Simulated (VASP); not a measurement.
Input of a VASP 6.6.1 run:

Contents of INCAR:

```
SYSTEM = SnTe
PREC = Accurate
ENCUT = 400
EDIFF = 1E-6
ISMEAR = 0
SIGMA = 0.3
LREAL = .False.
LASPH = .True.
NELM = 120
ALGO = Normal
ISIF = 2
LWAVE = .False.
LCHARG = .False.
GGA = PE
IVDW = 12
NBANDS = 28
GGA_COMPAT = .False.
NELMDL = -8
```

The input KPOINTS:

```
Automatic mesh
0
Gamma
  4 4 4
  0 0 0
```

POSCAR

```
SnTe
1.0
    0.0000000000      3.1508500000      3.1508500000
    3.1508500000      0.0000000000      3.1508500000
    6.8790502692      6.8790502692     -0.5773502692
Sn Te
2 2
Direct
    0.0000000000      0.0000000000      0.0000000000
    0.0402743016      0.0402743016      0.4395885476
    0.5201371508      0.5201371508      0.2197942738
    0.5604114524      0.5604114524      0.6593828214
```

Potentials or basis: VASP PAW PBE potentials, release 64 (Sn_d, Te).

Run with:

```console
$ cat potpaw_PBE.64/Sn_d/POTCAR potpaw_PBE.64/Te/POTCAR > POTCAR
$ mpirun -np 1 vasp_std > vasp.out
```

Task: Estimate the largest force.

Result: 1.385 eV/Å.

Task: Estimate the band gap on the k mesh.

Result: Zero (bands 20 and 21 overlap by 0.33 eV).

Task: Predict the dispersion energy per atom.

Result: -0.371 eV.

Forces in eV/Å, atoms in the order of the input:
```
Sn  -0.118 -0.118  0.118
Sn   0.800  0.800 -0.800
Te  -0.477 -0.477  0.477
Te  -0.204 -0.204  0.204
```

Caveat: the k points lie up to 0.41 Å⁻¹ apart; three body term missing; so wide a smearing shifts energies and pressures; spin-orbit coupling is left out, which moves the levels of the heavy elements.

Time and hardware: the PBE+D3(BJ) single point behind this (4 atoms in its input) took 43 s of wall time on one MPI rank of Intel Xeon (Emerald Rapids). The host was shared, so the time is rough.
